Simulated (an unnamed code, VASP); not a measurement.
# AlAu2: VASP beside the unnamed code

```xyz
3
Lattice="-1.6358 1.6358 4.2133 1.6358 -1.6358 4.2133 1.6358 1.6358 -4.2133" Properties=species:S:1:pos:R:3 pbc="T T T"
Al    0.0000    0.0000    0.0000
Au    0.0000    0.0000    5.5366
Au    0.0000    0.0000    2.8900
```

Alike in both runs: task single point; functional LDA; k mesh 16 × 16 × 16; occupations gaussian, width 0.15 eV; no spin polarisation.

```csv
,VASP,unnamed code
version,VASP 6.6.1,unnamed code
potentials or method,"VASP PAW LDA potentials, release 64 (Al, Au)","scalar-relativistic, plane waves, PAW"
plane-wave cutoff (eV),520,420
valence electrons in the cell,25,41
```

|  | VASP | unnamed code | unnamed code less VASP |
| --- | --- | --- | --- |
| gap on the k mesh at the Fermi level (eV) | none | none | - |
| pressure (GPa) | 9.9 | 9.4 | -0.47 |
| traceless stress, the component that is largest in VASP (GPa) | 2.90 | 2.76 | -0.141 |
| rms of the force components (eV/Å) | 0.131 | 0.124 | -0.0070 |

LDA's correlation is that of Perdew and Zunger in VASP and of Perdew and Wang (1992) in the unnamed code. Atom by atom the forces differ by 0.007 eV/Å (rms over components). A gap of «none» marks a metal or a gap that the smearing closes. VASP's potentials hold 25 valence electrons a cell and the unnamed code's 41, so a difference there can come from the potentials and not from the codes.

Neither program's run includes spin-orbit coupling.

Time and hardware:

|  | VASP | unnamed code |
| --- | --- | --- |
| wall time | not given | 8.8 s |
| run on | 1 core | 2 threads |
| processor | Intel Xeon 8259CL | Arm Neoverse V1 |
| launch command | `mpirun -np 1 vasp_std > vasp.out` | `dft run input.yaml --threads 2 --pin off --max-ram 4096MiB --backend cpu --events-out ev --progress --plain --runs-dir out` |

Each time is that of a single run on a host shared with other jobs, which can slow it. A time includes anything else that the run computed. The unnamed code was a development build.
